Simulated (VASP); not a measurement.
Crystal: YFeS2.

```xyz
8
Lattice="0.0000 0.0000 5.6011 6.4828 0.0000 0.0000 3.2414 5.6167 -2.8006" Properties=species:S:1:pos:R:3 pbc="T T T"
S     1.2966    1.2918    4.2008
S     8.4276    4.3248    1.4003
S     4.5379    4.3248   -1.4003
S     5.1862    1.2918    1.4003
Y     6.4828    3.1453    0.0000
Y     3.2414    2.4713    2.8006
Fe    0.0000    0.0000    0.0000
Fe    0.0000    0.0000    2.8006
```

| Item | Value |
| --- | --- |
| Program | VASP 6.6.1 |
| Task | relaxation of cell and atoms |
| Functional | PBEsol |
| Potentials or basis | VASP PAW PBE potentials, release 64 (S, Y_sv, Fe) |
| Cutoff | 600 eV |
| k mesh | 4 × 4 × 4 |
| Occupations | fermi-dirac, width 0.012 eV |
| Spin | no spin polarisation |

At the start: pressure -9.0 GPa; volume 25.49 Å³/atom.

Task: Where does the relaxation end?

Result: Over 24 steps the energy falls by 148.6 meV/atom and the volume is 21.69 Å³/atom (-14.9 %); space group I222 (No. 23, to 0.05 Å).

Step by step:
| step | energy change (eV) | largest force (eV/Å) | pressure (GPa) | volume (Å³) |
| --- | --- | --- | --- | --- |
| 1 | 0.0000 | 0.9490 | -8.99 | 203.95 |
| 2 | -0.5944 | 1.3902 | 8.85 | 164.54 |
| 3 | -0.9361 | 0.6595 | 0.32 | 177.68 |
| 4 | -1.0654 | 0.3411 | 0.31 | 176.55 |
| 5 | -1.0995 | 0.3587 | 0.45 | 175.61 |
| 6 | -1.1402 | 0.2566 | -0.72 | 176.99 |
| 7 | -1.1460 | 0.2775 | -1.26 | 177.66 |
| 8 | -1.1712 | 0.1216 | -0.28 | 175.26 |
| 9 | -1.1737 | 0.1619 | 0.14 | 174.26 |
| 10 | -1.1796 | 0.1218 | 0.05 | 174.23 |
| 11 | -1.1858 | 0.0492 | -0.17 | 174.15 |
| 12 | -1.1865 | 0.0429 | 0.20 | 173.45 |
| 13 | -1.1865 | 0.0353 | 0.12 | 173.59 |
| 14 | -1.1872 | 0.0299 | 0.03 | 173.68 |
| 15 | -1.1874 | 0.0527 | -0.05 | 173.78 |
| 16 | -1.1881 | 0.0426 | -0.02 | 173.65 |
| 17 | -1.1885 | 0.0232 | 0.05 | 173.41 |
| 18 | -1.1887 | 0.0214 | -0.07 | 173.63 |
| 19 | -1.1887 | 0.0211 | -0.10 | 173.67 |
| 20 | -1.1888 | 0.0171 | -0.06 | 173.62 |
| 21 | -1.1889 | 0.0142 | -0.03 | 173.58 |
| 22 | -1.1889 | 0.0164 | 0.05 | 173.48 |
| 23 | -1.1889 | 0.0132 | 0.00 | 173.54 |
| 24 | -1.1889 | 0.0083 | 0.00 | 173.53 |

Final structure:
```
CELL_PARAMETERS angstrom
0.00000 0.00000 5.01016
6.45331 0.00000 0.00000
3.22665 5.36720 -2.50508
ATOMIC_POSITIONS crystal
S 0.86083 0.10430 0.21084
S 0.64999 0.89570 0.78916
S 0.13917 0.31513 0.78916
S 0.35001 0.68487 0.21084
Y 0.27915 0.72085 0.55830
Y 0.72085 0.27915 0.44170
Fe 0.00000 0.00000 0.00000
Fe 0.50000 0.00000 0.00000
```

Caveat: the PAW data sets were made with another functional, which shifts forces and pressure a little; the run has no spin polarisation.

Time and hardware: the PBEsol cell relaxation behind this (8 atoms in its input) took 42 min of wall time on one MPI rank of Intel Xeon 6975P-C (Granite Rapids). The command was `mpirun -np 1 vasp_std > vasp.out`. The host was shared with other jobs, which can slow a run.
